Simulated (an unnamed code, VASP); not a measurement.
Two plane-wave programs on Sr

The input INCAR:

```
ALGO = Normal ; EDIFF = 1E-6
ENCUT = 500 ; GGA = CA
GGA_COMPAT = F ; ISIF = 2
ISMEAR = -1 ; LASPH = T
LCHARG = F ; LREAL = F
LWAVE = F ; NBANDS = 11
NELM = 120 ; PREC = Accurate
SIGMA = 0.1
```

KPOINTS

```
k-points
0
Gamma
  9 9 9
```

POSCAR

```
Sr
1.0
    0.0000000000      2.9028949114      2.9028949114
    2.9028949114      0.0000000000      2.9028949114
    2.9028949114      2.9028949114      0.0000000000
Sr
1
Direct
    0.0000000000      0.0000000000      0.0000000000
```

Input for the unnamed code:

```yaml
crystal:
  lattice:
    - [0.0, 2.9028949114, 2.9028949114]
    - [2.9028949114, 0.0, 2.9028949114]
    - [2.9028949114, 2.9028949114, 0.0]
  atoms:
    - { symbol: Sr, position: [0.0, 0.0, 0.0] }
hamiltonian:
  xc: lda
  pseudopotentials:
    kind: paw
    paw:
      Sr: "pseudopotentials/Sr.paw"
basis:
  ecutwfc: 500
  fft_grid_basis: typed
kpoints:
  mp_grid: { grid: [9, 9, 9], shift: [0, 0, 0] }
magnetization:
  spin_polarized: false
scf:
  occupations: { method: fermi_dirac, width: 0.1 }
  lower_state_search: "off"
output:
  stress: true
  write_density: true
  write_potential: true
  elf: true
  volumetric_format: npy
```

Alike in both runs: task single point; functional LDA; k mesh 9 × 9 × 9; occupations fermi-dirac, width 0.1 eV; no spin polarisation.

```csv
,VASP,unnamed code
version,VASP 6.6.1,unnamed code
potentials or method,"VASP PAW LDA potentials, release 64 (Sr_sv), cutoff 500 eV","plane waves (500 eV) with PAW, scalar-relativistic"
valence electrons in the cell,10,10
```

|  | VASP | unnamed code | unnamed code less VASP |
| --- | --- | --- | --- |
| pressure (GPa) | 0.0 | 0.0 | +0.01 |

LDA's correlation is that of Perdew and Zunger in VASP and of Perdew and Wang (1992) in the unnamed code.

Cost of the runs:

- unnamed code: 1.1 s of wall time on 2 threads of an Arm Neoverse V1, started by `dft run input.yaml --threads 2 --pin off --max-ram 5120MiB --backend cpu --events-out ev --progress --plain --runs-dir out`.

Each run was timed once on a shared host, so it is rough. A run may also have computed things that aren't shown. The unnamed code was a development build.
